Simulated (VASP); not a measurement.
Here is a VASP 6.6.1 calculation.

The input POSCAR:

```
Cr
1.0
    2.4802072646      0.0000000000      0.0000000000
   -1.2401036323      2.1479224978      0.0000000000
    0.0000000000      0.0000000000      4.5172686772
Cr
2
Direct
    0.3333333333      0.6666666667      0.2500000000
    0.6666666667      0.3333333333      0.7500000000
```

The input INCAR.step1:

```
PREC     = Accurate       # precision mode
ENCUT    = 600            # plane-wave cutoff, eV
ISMEAR   = 0              # smearing method
SIGMA    = 0.1            # smearing width, eV
LREAL    = F              # projectors in reciprocal space
LASPH    = T              # aspherical terms in the spheres
NELM     = 60             # most SCF steps
GGA      = PE             # functional
ALGO     = Normal         # electronic algorithm
EDIFF    = 1E-4           # SCF threshold, eV
LWAVE    = T              # write WAVECAR
LCHARG   = F              # write CHGCAR
```

Contents of INCAR.step2:

```
PREC     = Accurate       # precision mode
ENCUT    = 600            # plane-wave cutoff, eV
EDIFF    = 1E-6           # SCF threshold, eV
ISMEAR   = 0              # smearing method
SIGMA    = 0.1            # smearing width, eV
LREAL    = F              # projectors in reciprocal space
LASPH    = T              # aspherical terms in the spheres
NELM     = 60             # most SCF steps
ALGO     = Normal         # electronic algorithm
ISIF     = 4              # what is computed and relaxed
LWAVE    = F              # write WAVECAR
LCHARG   = F              # write CHGCAR
METAGGA  = R2SCAN         # meta-GGA
LMIXTAU  = T            
IBRION   = 2              # ionic algorithm
NSW      = 50             # ionic steps
EDIFFG   = -0.01          # ionic threshold
ISTART   = 1
```

File KPOINTS:

```
Automatic mesh
0
Gamma
  18 18 10
```

Potentials or basis: VASP PAW PBE potentials, release 64 (Cr_pv).

Command:

```sh
$ cat potpaw_PBE.64/Cr_pv/POTCAR > POTCAR
$ cp INCAR.step1 INCAR
$ mpirun -np 1 vasp_std > vasp.out
$ cp INCAR.step2 INCAR
$ mpirun -np 1 vasp_std > vasp.out
```

Question: Predict the band gap on the k mesh.

Answer: Zero (bands 12 and 13 overlap by 1.46 eV).

Step by step:
| step | energy change (eV) | largest force (eV/Å) | pressure (GPa) | volume (Å³) |
| --- | --- | --- | --- | --- |
| 1 | 0.0000 | 0.0000 | -6.56 | 24.06 |
| 2 | -0.0001 | 0.0000 | -6.46 | 24.06 |
| 3 | -0.0002 | 0.0000 | -6.49 | 24.06 |

Caveat: the PAW data sets were made with another functional, which shifts forces and pressure a little; the run has no spin polarisation. Spin polarisation is off, so any magnetic state and its effect on volume and gap are missing.

The r2SCAN cell relaxation behind this (2 atoms in its input) took 6 min of wall time on one MPI rank of Intel Xeon 6975P-C (Granite Rapids). The host was shared with other jobs, which can slow a run.
